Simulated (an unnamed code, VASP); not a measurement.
**One calculation of SiSe3Br, two programs**

File POSCAR:

```
SiSe3Br
1.0
    3.3315600000      5.7704290000      0.0000000000
   -3.3315600000      5.7704290000      0.0000000000
    0.0000000000      0.0000000000      6.7189520000
Br Si Se
1 1 3
Direct
    0.3333000000      0.3334000000      0.4999000000
    0.0000000000      0.0000000000      0.3382000000
    0.0000000000      0.6601000000      0.2340300000
    0.3399000000      0.0000000000      0.2340300000
    0.6601000000      0.3399000000      0.2340300000
```

INCAR.step1

```
PREC = Accurate ; ENCUT = 550
ISMEAR = 1 ; SIGMA = 0.005
LREAL = False ; LASPH = True
NELM = 120 ; NBANDS = 22
GGA = PE ; ALGO = Normal
EDIFF = 1E-5 ; LWAVE = True
LCHARG = False ; GGA_COMPAT = False
```

The input INCAR.step2:

```
PREC = Accurate ; ENCUT = 550
EDIFF = 1E-6 ; ISMEAR = 1
SIGMA = 0.005 ; LREAL = False
LASPH = True ; NELM = 120
ALGO = Normal ; ISIF = 2
LWAVE = False ; LCHARG = False
METAGGA = R2SCAN ; LMIXTAU = True
NBANDS = 22 ; ISTART = 1
GGA_COMPAT = False
```

The input KPOINTS:

```
regular mesh
0
Gamma
  3 3 3
```

Input for the unnamed code:

```yaml
crystal:
  lattice:
    - [3.33156, 5.770429, 0.0]
    - [-3.33156, 5.770429, 0.0]
    - [0.0, 0.0, 6.718952]
  atoms:
    - { symbol: Br, position: [0.3333, 0.3334, 0.4999] }
    - { symbol: Si, position: [0.0, 0.0, 0.3382] }
    - { symbol: Se, position: [0.0, 0.6601, 0.23403] }
    - { symbol: Se, position: [0.3399, 0.0, 0.23403] }
    - { symbol: Se, position: [0.6601, 0.3399, 0.23403] }
  symmetry: { tolerance: 0.0003 }
kpoints:
  mp_grid: { grid: [3, 3, 3], shift: [0, 0, 0] }
magnetization:
  spin_polarized: false
scf:
  occupations: { method: methfessel_paxton, width: 0.005 }
  mixing: { preconditioner: ldos }
hamiltonian:
  pseudopotentials: { kind: paw }
  xc: r2scan
basis:
  ecutwfc: 500
output:
  forces: true
  stress: true
  eigenvalues: true
```

Alike in both runs: task single point; functional r2SCAN; k mesh 3 × 3 × 3; occupations methfessel-paxton of order 1, width 0.005 eV; no spin polarisation.

```csv
,VASP,unnamed code
version,VASP 6.6.1,unnamed code
potentials or method,"VASP PAW PBE potentials, release 64 (Br, Si, Se), cutoff 550 eV",PAW plane waves
valence electrons in the cell,29,59
```

VASP gave:

- gap on the k mesh at the Fermi level (eV): none
- pressure (GPa): -2.6
- traceless stress, the component that is largest in VASP (GPa): 2.03
- rms of the force components (eV/Å): 1.096

Which values does the unnamed code return?

gap on the k mesh at the Fermi level (eV): none; pressure (GPa): -2.6; traceless stress, the component that is largest in VASP (GPa): 2.01; rms of the force components (eV/Å): 1.094.

VASP's potentials were made for PBE, not for r2SCAN. Atom by atom the forces differ by 0.003 eV/Å (rms over components). A gap of «none» marks a metal or a gap that the smearing closes. VASP's potentials hold 29 valence electrons a cell and the unnamed code's 59, so a difference there can come from the potentials and not from the codes. The unnamed code's warnings: structure snapped to symmetry.

The k mesh is coarse, so the values compare programs but aren't converged.

Time and hardware:

|  | unnamed code | VASP |
| --- | --- | --- |
| wall time | 24 s | not given |
| run on | 1 thread | 1 core |
| processor | Arm Neoverse V2 | Intel Xeon 6975P-C |
| launch command | `dft run input.yaml --threads 1 --pin off --max-ram 2560MiB --backend cpu --events-out ev --progress --plain --runs-dir out` | `mpirun -np 1 vasp_std > vasp.out` |

Each run was timed once on a host shared with other jobs, which can slow it. A run may also have computed things that aren't shown. The unnamed code was a development build.
